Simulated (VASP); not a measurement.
# CF4 in VASP: notebook

The runs below take CF4 through single point, with LDA.

All numbers are computed with VASP 6.6.1; they aren't measurements. Logs are shortened: lines on timing, memory, paths and dates and some standing lists are left out, and cuts for length are marked.

### Step 1. The cell of the first run

The cell holds an amorphous packing of atoms, 40 atoms: a = 8.996 Å, b = 8.996 Å, c = 8.996 Å, α = 90.00°, β = 90.00°, γ = 90.00°.

### Step 2. Single point, LDA

INCAR

```
ALGO = Normal
EDIFF = 1E-6
ENCUT = 520
ISIF = 2
ISMEAR = -1
LASPH = T
LCHARG = F
LREAL = Auto
LWAVE = F
NBANDS = 154
NELM = 80
PREC = Accurate
SIGMA = 0.05
```

KPOINTS

```
k-points
0
Gamma
  1 1 1
```

POSCAR

```
CF4
1.0
    8.9958830000      0.0000000000      0.0000000000
    0.0000000000      8.9958830000      0.0000000000
    0.0000000000      0.0000000000      8.9958830000
C F
8 32
Direct
    0.3527969681      0.1338140565      0.5282395401
    0.3459322643      0.5224574510      0.8963032184
    0.8776757574      0.5360615254      0.9059747450
   -0.0023132872      0.7596505531      0.3887377238
    0.6726022552      0.3418190055      0.2558379177
    0.5413897906      0.8185747510      0.2656007881
    0.1702027449      0.0943329746      0.9405173358
    0.7107391528      0.9646065582      0.7474692065
    0.4472980898      0.1988966143      0.6196571684
    0.3385833750     -0.0072116471      0.5645042897
    0.2226960055      0.2004177641      0.5375146070
    0.4034114034      0.1440457428      0.3907067012
    0.2396849605      0.6096774069      0.9473893928
    0.4194401614      0.4639901048      1.0087626828
    0.2861967683      0.4152590014      0.8153708194
    0.4376049979      0.6009160448      0.8130176805
    0.9223503795      0.6603054044      0.9699589485
    0.9537155404      0.4231178020      0.9613272383
    0.7341609080      0.5157756435      0.9316607402
    0.9001410062      0.5443938308      0.7610137948
    0.1106100601      0.8289022101      0.4516301573
    0.0474438334      0.6709256976      0.2832715119
   -0.0735436851      0.6807208922      0.4895988290
   -0.0936360100      0.8584807046      0.3304431301
    0.5472324973      0.4060517479      0.2960877474
    0.7124872655      0.2440846980      0.3575303906
    0.6541972776      0.2740381607      0.1274312513
    0.7774212339      0.4439900695      0.2428203202
    0.5512892119      0.7033792476      0.1742782495
    0.6045650664      0.7853829119      0.3937916301
    0.6096438418      0.9340627976      0.2061305387
    0.3994720593      0.8505503676      0.2879239301
    0.2449355248      0.1867067418      1.0267204910
    0.0915916691      0.0027416023      1.0237388105
    0.0802050421      0.1699024412      0.8530979141
    0.2645691098      0.0171822696      0.8584222325
    0.7503862166      1.0564470517      0.8545162002
    0.5692341347      0.9292418775      0.7631342610
    0.7310776406      1.0291207986      0.6170077407
    0.7928227682      0.8430145242      0.7546539250
```

Potentials or basis: VASP PAW LDA potentials, release 64 (C, F).

Launch:

```
$ cat potpaw_LDA.64/C/POTCAR potpaw_LDA.64/F/POTCAR > POTCAR
$ mpirun -np 1 vasp_gam > vasp.out
```

OUTCAR:

```text
EDIFF = 1E-6
   ENCUT = 520
   ISIF = 2
   ISMEAR = -1
   LASPH = T
   LREAL = Auto
   NELM = 80
   PREC = Accurate

 ion  position               nearest neighbor table
   1  0.353  0.134  0.528-  10 1.32  11 1.32   9 1.32  12 1.32
   2  0.346  0.522  0.896-  14 1.32  16 1.32  13 1.32  15 1.32
   3  0.878  0.536  0.906-  17 1.32  20 1.32  18 1.32  19 1.32
   4  0.998  0.760  0.389-  22 1.32  23 1.32  21 1.32  24 1.32
   5  0.673  0.342  0.256-  27 1.32  25 1.32  26 1.32  28 1.32
   6  0.541  0.819  0.266-  30 1.32  31 1.32  32 1.32  29 1.33
   7  0.170  0.094  0.941-  35 1.32  34 1.32  33 1.32  36 1.32
   8  0.711  0.965  0.747-  37 1.32  38 1.32  40 1.32  39 1.32
   9  0.447  0.199  0.620-   1 1.32
  10  0.339  0.993  0.565-   1 1.32
  11  0.223  0.200  0.538-   1 1.32
  12  0.403  0.144  0.391-   1 1.32
  13  0.240  0.610  0.947-   2 1.32
  14  0.419  0.464  0.009-   2 1.32
[... 24 lines left out ...]
  39  0.731  0.029  0.617-   8 1.32
  40  0.793  0.843  0.755-   8 1.32

  LATTYP: Found a simple cubic cell.
 ALAT       =     8.9958830000

  Lattice vectors:

 A1 = (   8.9958830000,   0.0000000000,   0.0000000000)
 A2 = (   0.0000000000,   8.9958830000,   0.0000000000)
 A3 = (   0.0000000000,   0.0000000000,   8.9958830000)

Analysis of symmetry for initial positions (statically):
=====================================================================
 Subroutine PRICEL returns:
 Original cell was already a primitive cell.

 Routine SETGRP: Setting up the symmetry group for a
 simple cubic supercell.

 Subroutine GETGRP returns: Found  1 space group operations
 (whereof  1 operations were pure point group operations)
 out of a pool of 48 trial point group operations.

The static configuration has the point symmetry C_1 .

Analysis of symmetry for dynamics (positions and initial velocities):
=====================================================================
 Subroutine PRICEL returns:
 Original cell was already a primitive cell.

 Routine SETGRP: Setting up the symmetry group for a
 simple cubic supercell.

 Subroutine GETGRP returns: Found  1 space group operations
 (whereof  1 operations were pure point group operations)
 out of a pool of 48 trial point group operations.

The dynamic configuration has the point symmetry C_1 .

 Subroutine INISYM returns: Found  1 space group operations
 (whereof  1 operations are pure point group operations),
 and found     1 'primitive' translations

----------------------------------------------------------------------------------------

                                     Primitive cell

  volume of cell :     728.0000

  direct lattice vectors                    reciprocal lattice vectors
     8.995883000  0.000000000  0.000000000     0.111161962  0.000000000  0.000000000
     0.000000000  8.995883000  0.000000000     0.000000000  0.111161962  0.000000000
     0.000000000  0.000000000  8.995883000     0.000000000  0.000000000  0.111161962

  length of vectors
     8.995883000  8.995883000  8.995883000     0.111161962  0.111161962  0.111161962

  position of ions in fractional coordinates (direct lattice)
     0.352796968  0.133814057  0.528239540
     0.345932264  0.522457451  0.896303218
     0.877675757  0.536061525  0.905974745
     0.997686713  0.759650553  0.388737724
     0.672602255  0.341819005  0.255837918
     0.541389791  0.818574751  0.265600788
[... 32 lines left out ...]
     0.731077641  0.029120799  0.617007741
     0.792822768  0.843014524  0.754653925

  ion indices of the primitive-cell ions
   primitive index   ion index
                 1           1
                 2           2
                 3           3
                 4           4
                 5           5
                 6           6
[... 32 lines left out ...]
                39          39
                40          40

----------------------------------------------------------------------------------------

 KPOINTS: k-points

Automatic generation of k-mesh.
 Grid dimensions read from file:
 generate k-points for:    1    1    1

[... 43 lines left out ...]
   TEBEG  =    0.0;   TEEND  =   0.0 temperature during run
   PSTRESS=    0.0 pullay stress
   NELECT =     256.0000    total number of electrons
   NUPDOWN=      -1.0000    fix difference up-down
   EMIN   =  10.00;   EMAX   =-10.00  energy-range for DOS
   EFERMI =   0.00;   METHOD = LEGACY
   ISMEAR =    -1;   SIGMA  =   0.05  broadening in eV -4-tet -1-fermi 0-gaus
   EFERMI_NEDOS =   21; number of points for ismear=-14 and -15
   IALGO  =     38    algorithm
   IMIX   =      4    mixing-type and parameters
     AMIX     =   0.40;   BMIX     =  1.00
     AMIX_MAG =   1.60;   BMIX_MAG =  1.00
  volume/ion in A,a.u.               =      18.20       122.82
  Fermi-wavevector in a.u.,A,eV,Ry     =   1.155521  2.183617 18.166878  1.335228
  Thomas-Fermi vector in A             =   2.292148
   LORBIT       =      0    0 simple, 1 ext, 2 COOP (PROOUT), +10 PAW based schemes
   GGA     = CA    functional components
   LHFCALC =     F    Hartree Fock is set to
   AEXX    =    0.0000 exact exchange contribution
   IVDW    =     0    specifies the selected vdW correction
   LEPSILON=     F    determine dielectric tensor
   LRPA    =     F    only Hartree local field effects (RPA)
 non-spin polarized calculation
  energy-cutoff  :      520.00
  volume of cell :      728.00
 maximum number of plane-waves:      9775
 NGX is ok and might be reduce to    70
   NGX = 33   NGY = 33   NGZ = 33

 number of electron     256.0000036 magnetization

 Free energy of the ion-electron system (eV)
  ---------------------------------------------------
  ext. energy  EPLUGINS =         0.00000000
  ---------------------------------------------------
  free energy    TOTEN  =      -227.23950349 eV

  energy without entropy =     -227.23950349  energy(sigma->0) =     -227.23950349

 E-fermi :  -5.2379     XC(G=0):  -6.9575

 val. band max:       -6.5778881018   @ k =   0.0000   0.0000   0.0000
 cond. band min:       2.2607892380   @ k =   0.0000   0.0000   0.0000
 fundamental gap:      8.8386773397
 Fermi energy:        -5.2379067748

 k-point     1 :       0.0000    0.0000    0.0000
  band No.  band energies     occupation
      1     -31.1839      2.00000
      2     -31.1496      2.00000
      3     -31.1390      2.00000
      4     -31.1354      2.00000
      5     -31.1265      2.00000
      6     -31.1143      2.00000
[... 132 lines left out ...]
    139       5.5792      0.00000
    140       5.6417      0.00000
 [bands above 140 left out]

------------------------ aborting loop because EDIFF is reached ----------------------------------------

  FORCE on cell =-STRESS in cart. coord.  units (eV):
  Direction    XX          YY          ZZ          XY          YZ          ZX
  --------------------------------------------------------------------------------------
  -------------------------------------------------------------------------------------
  Total        3.7903988      4.2949939      4.0453706     -0.2763172     -0.2004013      0.1086036
  in kB        8.3418829      9.4523924      8.9030230     -0.6081169     -0.4410418      0.2390141
  external PRESSURE =       8.8990994 kB  Pullay stress =       0.0000000 kB

 VOLUME and BASIS-vectors are now :
 -----------------------------------------------------------------------------
  energy-cutoff  :      520.00
  volume of cell :      728.00
      direct lattice vectors                 reciprocal lattice vectors
     8.995883000  0.000000000  0.000000000     0.111161962  0.000000000  0.000000000
     0.000000000  8.995883000  0.000000000     0.000000000  0.111161962  0.000000000
     0.000000000  0.000000000  8.995883000     0.000000000  0.000000000  0.111161962

 POSITION                                       TOTAL-FORCE (eV/Angst)
 -----------------------------------------------------------------------------------
      3.17372      1.20378      4.75198         0.018235      0.016244     -0.016957
      3.11197      4.69997      8.06304         0.018636     -0.019121     -0.053971
      7.89547      4.82235      8.15004        -0.025429     -0.009283     -0.006621
      8.97507      6.83373      3.49704        -0.004126     -0.014881     -0.017181
      6.05065      3.07496      2.30149         0.011090      0.014117      0.023387
      4.87028      7.36380      2.38931        -0.092401     -0.041420     -0.053565
[... 32 lines left out ...]
      6.57669      0.26197      5.55053         0.043273      0.185382     -0.383757
      7.13214      7.58366      6.78878         0.253088     -0.399161      0.000955
 -----------------------------------------------------------------------------------
    total drift:                                0.007654     -0.001666     -0.003731

  FREE ENERGIE OF THE ION-ELECTRON SYSTEM (eV)
  ---------------------------------------------------
  free  energy   TOTEN  =      -227.2395034865 eV

  energy  without entropy=     -227.2395034865  energy(sigma->0) =     -227.23950349
```

Run time: 2.8 min. Hardware: 1 thread of AMD EPYC 7R43 (Zen 3), shared host; peak memory 0.44 GiB.

What came out:

```
Free energy            : -227.2395 eV
Pressure               : 0.9 GPa
Largest force          : 0.570 eV/Å
Band gap on the k mesh : 8.84 eV
```

Forces in eV/Å, atoms in the order of the input:
```
C    0.018  0.016 -0.017
C    0.019 -0.019 -0.054
C   -0.025 -0.009 -0.007
C   -0.004 -0.015 -0.017
C    0.011  0.014  0.023
C   -0.092 -0.041 -0.054
C    0.048 -0.027  0.019
C   -0.028 -0.005 -0.049
F    0.368  0.242  0.346
F   -0.043 -0.535  0.107
F   -0.493  0.238  0.039
F    0.166  0.038 -0.472
F   -0.410  0.313  0.193
F    0.261 -0.224  0.377
F   -0.178 -0.325 -0.261
F    0.321  0.263 -0.267
F    0.079  0.355  0.199
F    0.171 -0.303  0.117
F   -0.314 -0.012  0.070
F    0.089  0.008 -0.322
F    0.422  0.261  0.233
F    0.174 -0.331 -0.408
F   -0.275 -0.281  0.373
F   -0.345  0.373 -0.232
F   -0.467  0.246  0.146
F    0.147 -0.363  0.387
F   -0.072 -0.275 -0.494
F    0.392  0.373 -0.045
F    0.044 -0.221 -0.179
F    0.173 -0.134  0.387
F    0.138  0.340 -0.180
F   -0.266  0.056 -0.004
F    0.214  0.286  0.268
F   -0.263 -0.347  0.300
F   -0.299  0.273 -0.329
F    0.299 -0.223 -0.233
F    0.149  0.344  0.368
F   -0.421 -0.134  0.052
F    0.043  0.185 -0.384
F    0.253 -0.399  0.001
```

Stress tensor (GPa, compression positive):
```
 0.83 -0.06  0.02
-0.06  0.95 -0.04
 0.02 -0.04  0.89
```

Caveat: the k points lie up to 0.70 Å⁻¹ apart.

[end of part 1 of 2]
